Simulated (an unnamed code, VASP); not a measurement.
# HfCS2O in VASP and in the unnamed code

Contents of INCAR:

```
PREC = Accurate ; ENCUT = 520
EDIFF = 1E-6 ; ISMEAR = 0
SIGMA = 0.05 ; LREAL = F
LASPH = T ; NELM = 120
ALGO = Normal ; ISIF = 2
LWAVE = F ; LCHARG = F
LDIPOL = T ; IDIPOL = 3
DIPOL = 0.5 0.5 0.354 ; GGA = PE
IVDW = 12 ; NBANDS = 24
GGA_COMPAT = F ; NELMDL = -8
```

The input KPOINTS:

```
Automatic mesh
0
Gamma
  9 9 1
```

File POSCAR:

```
HfCS2O
1.0
    3.5128933307      0.0000000000      0.0000000000
   -1.7564466654      3.0422548652      0.0000000000
    0.0000000000      0.0000000000     22.0900026297
Hf S O C
1 2 1 1
Direct
    0.0000000000      0.0000000000      0.2521503238
    0.3333333333      0.6666666667      0.3232232585
    0.3333333333      0.6666666667      0.1810773890
    0.3333333333      0.6666666667      0.4816659739
    0.3333333333      0.6666666667      0.5337257232
```

Input for the unnamed code:

```yaml
crystal:
  lattice:
    - [3.5128933307, 0.0, 0.0]
    - [-1.7564466654, 3.0422548652, 0.0]
    - [0.0, 0.0, 22.0900026297]
  atoms:
    - { symbol: Hf, position: [0.0, 0.0, 0.2521503238] }
    - { symbol: S, position: [0.3333333333, 0.6666666667, 0.3232232585] }
    - { symbol: S, position: [0.3333333333, 0.6666666667, 0.181077389] }
    - { symbol: O, position: [0.3333333333, 0.6666666667, 0.4816659739] }
    - { symbol: C, position: [0.3333333333, 0.6666666667, 0.5337257232] }
basis:
  ecutwfc: 420
kpoints:
  mp_grid: { grid: [9, 9, 1] }
hamiltonian:
  xc: pbe
  pseudopotentials: { kind: paw, paw: { folder: soft_1 } }
  dispersion: d3bj
scf:
  occupations: { method: gaussian, width: 0.05 }
output:
  forces: true
  eigenvalues: true
efield:
  axis: 3
  dipole_correction: true
  ramp_width: 0.04
```

Alike in both runs: task single point; functional PBE; dispersion D3(BJ); k mesh 9 × 9 × 1; occupations gaussian, width 0.05 eV; no spin polarisation.

|  | VASP | unnamed code |
| --- | --- | --- |
| version | VASP 6.6.1 | unnamed code |
| potentials or method | VASP PAW PBE potentials, release 64 (Hf_pv, S, O, C), cutoff 520 eV | scalar-relativistic, plane waves, PAW |
| valence electrons in the cell | 32 | 48 |

```csv
,VASP,unnamed code,unnamed code less VASP
gap on the k mesh at the Fermi level (eV),1.09,1.09,-0.010
least direct gap on the mesh (eV),1.42,1.41,-0.013
rms of the force components (eV/Å),0.269,0.564,+0.2947
```

Atom by atom the forces differ by 0.297 eV/Å (rms over components). One of these differences is far larger than is usual between the two programs; its cause wasn't traced. VASP's potentials hold 32 valence electrons a cell and the unnamed code's 48, so a difference there can come from the potentials and not from the codes.

Neither program's run includes spin-orbit coupling. Noted on VASP's run: the standard files for N, O and F lose accuracy on very short bonds.

Run times:

- unnamed code: 8.5 s of wall time on 1 thread of an Intel Xeon Platinum 8488C (Sapphire Rapids), started by `dft run input.yaml --threads 1 --pin off --max-ram 3072MiB --backend cpu --events-out ev --progress --plain --runs-dir out`.

Each run was timed once on a shared host, so it is rough. A time includes anything else that the run computed. The unnamed code was a development build. These times show the scale of the cost.
